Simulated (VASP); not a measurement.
# Ga2O3: single point with PBEsol

Ga2O3:

```
CELL_PARAMETERS angstrom
6.10700 -1.51855 0.00000
6.10700 1.51855 0.00000
-1.38599 0.00000 5.63001
ATOMIC_POSITIONS crystal
Ga 0.09108 0.09108 0.79558
Ga 0.90892 0.90892 0.20442
Ga 0.65888 0.65888 0.31421
Ga 0.34112 0.34112 0.68579
O 0.16668 0.16668 0.10965
O 0.83332 0.83332 0.89035
O 0.17283 0.17283 0.56166
O 0.82717 0.82717 0.43834
O 0.49621 0.49621 0.25510
O 0.50379 0.50379 0.74490
```

* Program: VASP 6.6.1
* Task: single point
* Functional: PBEsol
* Potentials or basis: VASP PAW PBE potentials, release 64 (Ga_d, O)
* Cutoff: 520 eV
* k mesh: 6 × 6 × 4
* Occupations: gaussian, width 0.01 eV
* Spin: no spin polarisation

- Pressure: 2.2 GPa
- Largest force: 0.021 eV/Å
- Band gap on the k mesh: 2.32 eV (least direct gap 2.33 eV)

Forces in eV/Å, atoms in the order of the input:
```
Ga   0.000  0.000  0.004
Ga   0.000  0.000 -0.004
Ga  -0.013  0.000 -0.016
Ga   0.013  0.000  0.016
O    0.007  0.000 -0.020
O   -0.007  0.000  0.020
O   -0.017  0.000  0.013
O    0.017  0.000 -0.013
O   -0.005  0.000  0.000
O    0.005  0.000  0.000
```

Stress tensor (GPa, compression positive):
```
2.07 0.00 0.16
0.00 2.39 0.00
0.16 0.00 2.11
```

Levels at points of the mesh, in eV from the valence-band top:
| k point | band 40 | band 41 | band 42 | band 43 | band 44 | band 45 | band 46 | band 47 | band 48 | band 49 |
| --- | --- | --- | --- | --- | --- | --- | --- | --- | --- | --- |
| (0.00, 0.00, 0.00) | -0.67 | -0.67 | -0.48 | -0.28 | -0.01 | 2.32 | 5.60 | 6.62 | 6.70 | 7.65 |
| (0.50, 0.00, 0.00) | -1.32 | -0.76 | -0.72 | -0.46 | -0.11 | 5.55 | 6.43 | 7.15 | 7.43 | 7.90 |
| (0.50, 0.50, 0.00) | -1.11 | -0.68 | -0.66 | -0.40 | -0.15 | 4.52 | 4.76 | 5.69 | 6.48 | 7.86 |
| (0.00, 0.00, 0.50) | -1.41 | -0.69 | -0.64 | -0.48 | -0.30 | 4.72 | 4.83 | 6.69 | 7.12 | 7.65 |
| (0.50, 0.00, 0.50) | -1.25 | -1.09 | -1.08 | -0.74 | -0.66 | 6.84 | 6.86 | 7.75 | 7.92 | 8.35 |
| (0.50, 0.50, 0.50) | -0.72 | -0.65 | -0.59 | -0.58 | 0.00 | 5.13 | 5.23 | 6.19 | 6.48 | 6.90 |

Run time: 5.3 min on 1 thread of AMD EPYC 9R45 96-Core Processor (Zen 5) (shared host), peak memory 0.4 GiB.

Caveat: the PAW data sets were made with another functional, which shifts forces and pressure a little. A k mesh can miss the band edges.
